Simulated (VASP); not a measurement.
**Be2S: relaxation of cell and atoms with PBE**

Crystal: Be2S.

```
Be S
1.0
     1.98621   -1.90845    0.00000
     1.98621    1.90845    0.00000
    -1.47681    0.00000    5.62574
Be S
2 1
Direct
  0.50000 0.50000 0.50000
  0.00000 0.00000 0.50000
  0.50000 0.50000 0.00000
```

The cell was generated, and may not be a known phase.

* Program: VASP 6.6.1
* Task: relaxation of cell and atoms
* Functional: PBE
* Potentials or basis: VASP PAW PBE potentials, release 64 (Be, S)
* Cutoff: 600 eV
* k mesh: 7 × 7 × 4
* Occupations: gaussian, width 0.2 eV
* Spin: no spin polarisation
* Dipole correction: no
* Further INCAR settings: ALGO = Normal; EDIFF = 1e-07; IBRION = 2; EDIFFG = -0.08; NSW = 36; ISIF = 3

The relaxed volume is 13.52 Å³/atom and the relaxed cell is a = 3.388 Å, b = 3.388 Å, c = 4.196 Å, α = 109.82°, β = 109.82°, γ = 99.02°. The space group after relaxing (to 0.1 Å) is Fmmm (No. 69). The energy gained by relaxing is 438.1 meV/atom, the ionic steps are 34 and the pressure after relaxing is 0.0 GPa. The band gap on the k mesh is zero (bands 5 and 6 overlap by 2.42 eV).

Stress tensor (GPa, compression positive):
```
-0.28  0.00  0.01
 0.00  0.67  0.00
 0.01  0.00 -0.47
```

Step by step:
```
step  energy change (eV)  largest force (eV/Å)  pressure (GPa)  volume (Å³)
   1              0.0000                0.0000           -0.52        42.65
   2             -0.1161                0.0000           -1.55        42.29
   3             -0.1176                0.0000           -1.60        42.24
   4             -0.1961                0.0000           -1.70        41.22
   5             -0.4480                0.0000            0.53        37.79
   6              0.7837                0.0000           50.85        29.20
   7             -0.4866                0.0000            1.75        37.12
   8             -0.5917                0.0000           15.34        33.41
   9             -0.6165                0.0000           16.04        33.39
  10             -0.6740                0.0000           18.17        33.31
  11             -0.4237                0.0000           24.83        32.98
  12             -0.6763                0.0000           18.59        33.29
  13             -0.7326                0.0000           17.04        33.72
  14             -0.8669                0.0000           12.94        35.05
  15             -1.0051                0.0000            6.65        37.76
  16             -1.0212                0.0000            4.48        39.01
  17             -1.0764                0.0000            2.64        39.49
  18             -1.1330                0.0000           -0.61        40.52
  19             -1.1362                0.0000           -1.35        40.79
  20             -1.1364                0.0000           -1.50        40.85
  21             -1.1497                0.0000           -1.27        40.67
  22             -1.1884                0.0000           -0.48        40.10
  23             -1.2485                0.0000            1.69        38.88
  24             -1.1082                0.0000           11.15        36.10
  25             -1.2582                0.0000            2.55        38.48
  26             -1.2612                0.0000            4.05        37.90
  27             -1.2740                0.0000            3.67        38.17
  28             -1.2796                0.0000            3.19        38.81
  29             -1.2822                0.0000            3.27        38.60
  30             -1.2957                0.0000            1.99        39.20
  31             -1.3047                0.0000           -1.00        40.83
  32             -1.3059                0.0000           -0.32        40.42
  33             -1.3088                0.0000           -0.26        40.46
  34             -1.3142                0.0000           -0.03        40.56
```

Final structure:
```
Be S
1.0
     2.18843   -2.57642   -0.22056
     2.18843    2.57642   -0.22056
    -1.82078    0.00000    3.78024
Be S
2 1
Direct
  0.50000 0.50000 0.50000
  0.00000 0.00000 0.50000
  0.50000 0.50000 0.00000
```

Levels at points of the mesh, in eV from the Fermi level:
```tsv
k point	band 1	band 2	band 3	band 4	band 5	band 6	band 7	band 8	band 9
(0.00, 0.00, 0.00)	-14.83	-6.24	-3.11	-2.20	-1.22	1.32	3.34	5.34	5.89
(0.00, 0.00, 0.50)	-14.40	-8.61	-2.86	-1.53	-0.79	1.85	3.62	5.49	6.39
```

Run time: 6.6 min on 1 thread of Intel(R) Xeon(R) Processor (Emerald Rapids), on a shared host, peak memory 0.2 GiB.

Caveat: a cell axis changed by over 15 % at a fixed basis, so the end point is rough.
